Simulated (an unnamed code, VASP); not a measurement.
## One calculation of Ti2O, two programs

File INCAR:

```
SYSTEM = Ti2O
  PREC = Accurate
  ENCUT = 600
  EDIFF = 1E-6
  ISMEAR = 0
  SIGMA = 0.1
  LREAL = .False.
  LASPH = .True.
  NELM = 150
  ALGO = Normal
  ISIF = 3
  LWAVE = .False.
  LCHARG = .False.
  ISPIN = 2
  MAGMOM = 0.13 0.13 0.13 0.13 0 0
  LORBIT = 11
  LMAXMIX = 4
  GGA = PE
  IBRION = 2
  NSW = 90
  EDIFFG = -0.04
```

File KPOINTS:

```
regular mesh
0
Gamma
  4 4 4
  0 0 0
```

POSCAR

```
Ti2O
1.0
    4.2985092713      0.0000000000      0.0000000000
    0.0000000000      4.2985092713      0.0000000000
    0.0000000000      0.0000000000      4.2985092713
Ti O
4 2
Direct
    0.2500000000      0.2500000000      0.2500000000
    0.2500000000      0.7500000000      0.7500000000
    0.7500000000      0.7500000000      0.2500000000
    0.7500000000      0.2500000000      0.7500000000
    0.0000000000      0.0000000000      0.0000000000
    0.5000000000      0.5000000000      0.5000000000
```

Input for the unnamed code:

```yaml
crystal:
  lattice:
    - [4.2985092713, 0.0, 0.0]
    - [0.0, 4.2985092713, 0.0]
    - [0.0, 0.0, 4.2985092713]
  atoms:
    - { symbol: Ti, position: [0.25, 0.25, 0.25], spin: 0.13 }
    - { symbol: Ti, position: [0.25, 0.75, 0.75], spin: 0.13 }
    - { symbol: Ti, position: [0.75, 0.75, 0.25], spin: 0.13 }
    - { symbol: Ti, position: [0.75, 0.25, 0.75], spin: 0.13 }
    - { symbol: O, position: [0.0, 0.0, 0.0] }
    - { symbol: O, position: [0.5, 0.5, 0.5] }
basis:
  ecutwfc: 420
kpoints:
  mp_grid: { grid: [4, 4, 4] }
hamiltonian:
  xc: pbe
scf:
  occupations: { method: gaussian, width: 0.1 }
  lower_state_search: "off"
output:
  forces: true
  stress: true
  eigenvalues: true
  populations: true
magnetization:
  spin_polarized: true
relax:
  adjacent_minimum: "off"
  f_tol: 0.04
  max_steps: 70
  cell: { stress_tol: 0.4 }
```

Alike in both runs: task relaxation of cell and atoms; functional PBE; k mesh 4 × 4 × 4; occupations gaussian, width 0.1 eV; collinear spin.

|  | VASP | unnamed code |
| --- | --- | --- |
| version | VASP 6.6.1 | unnamed code |
| potentials or method | VASP PAW PBE potentials, release 64 (Ti_sv, O) | scalar-relativistic, plane waves, PAW |
| plane-wave cutoff (eV) | 600 | 420 |
| valence electrons in the cell | 60 | 60 |

The unnamed code gave:

| Quantity | Value |
| --- | --- |
| gap on the k mesh at the Fermi level, each at its own relaxed structure (eV) | none |
| net moment per atom (μB) | 0.24 |
| size of the moment on the site where the two differ most (μB) | 0.17 |
| relaxed volume (Å³/atom) | 15.09 |
| relaxed length of the cell vector where the two differ most in proportion (Å) | 4.490 |

Estimate VASP's values.

gap on the k mesh at the Fermi level, each at its own relaxed structure (eV): none; net moment per atom (μB): 0.24; size of the moment on the site where the two differ most (μB): 0.25; relaxed volume (Å³/atom): 15.14; relaxed length of the cell vector where the two differ most in proportion (Å): 4.495.

Site moments also hang on the region over which each program counts them. A gap of «none» marks a metal or a gap that the smearing closes.

The k mesh is coarse, so the values compare programs but aren't converged.

How long it took:

- unnamed code: 35 s of wall time on 1 thread of an Arm Neoverse V2, started by `dft run input.yaml --threads 1 --pin off --max-ram 2560MiB --backend cpu --events-out ev --progress --plain --runs-dir out`.

Each run was timed once on a host shared with other jobs, which can slow it. The unnamed code's time covers its whole relaxation, of 7 steps. The unnamed code was a development build.
